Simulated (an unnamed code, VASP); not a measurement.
# One calculation of Ti5AlN6, two programs

```
Ti Al N
1.0
     2.98051    0.00000    0.00000
     0.00000    2.98051    0.00000
     0.00000    0.00000   12.73424
Ti Al N
5 1 6
Direct
  0.50000 0.50000 0.17020
  0.00000 0.00000 0.33169
  0.50000 0.50000 0.50000
  0.00000 0.00000 0.66831
  0.50000 0.50000 0.82980
  0.00000 0.00000 0.00000
  0.00000 0.00000 0.15986
  0.50000 0.50000 0.33418
  0.00000 0.00000 0.50000
  0.50000 0.50000 0.66582
  0.00000 0.00000 0.84014
  0.50000 0.50000 0.00000
```

Alike in both runs: functional PBE; k mesh 12 × 12 × 4; occupations gaussian, width 0.1 eV; no spin polarisation.

The unnamed code relaxed the structure, and its values are those at the end. VASP's run is a single point on that final structure, the one shown.

```csv
,VASP,unnamed code
version,VASP 6.6.1,unnamed code
potentials or method,"VASP PAW PBE potentials, release 64 (Ti_sv, Al, N), cutoff 520 eV","scalar-relativistic, plane waves, PAW"
valence electrons in the cell,93,93
```

|  | VASP | unnamed code | unnamed code less VASP |
| --- | --- | --- | --- |
| gap on the k mesh at the Fermi level (eV) | none | none | - |
| pressure (GPa) | 0.3 | 0.0 | -0.35 |

A gap of «none» marks a metal or a gap that the smearing closes.

Run times:

- unnamed code: 6.4 min of wall time on 1 thread of an Intel Xeon at 2.5 GHz (Skylake/Cascade Lake), started by `dft run input.yaml --threads 1 --pin off --max-ram 2560MiB --backend cpu --events-out ev --progress --plain --runs-dir out`.

Each run was timed once on a shared host, so it is rough. The unnamed code's time covers its whole relaxation, of 5 steps. The unnamed code was a development build. These times show the scale of the cost.
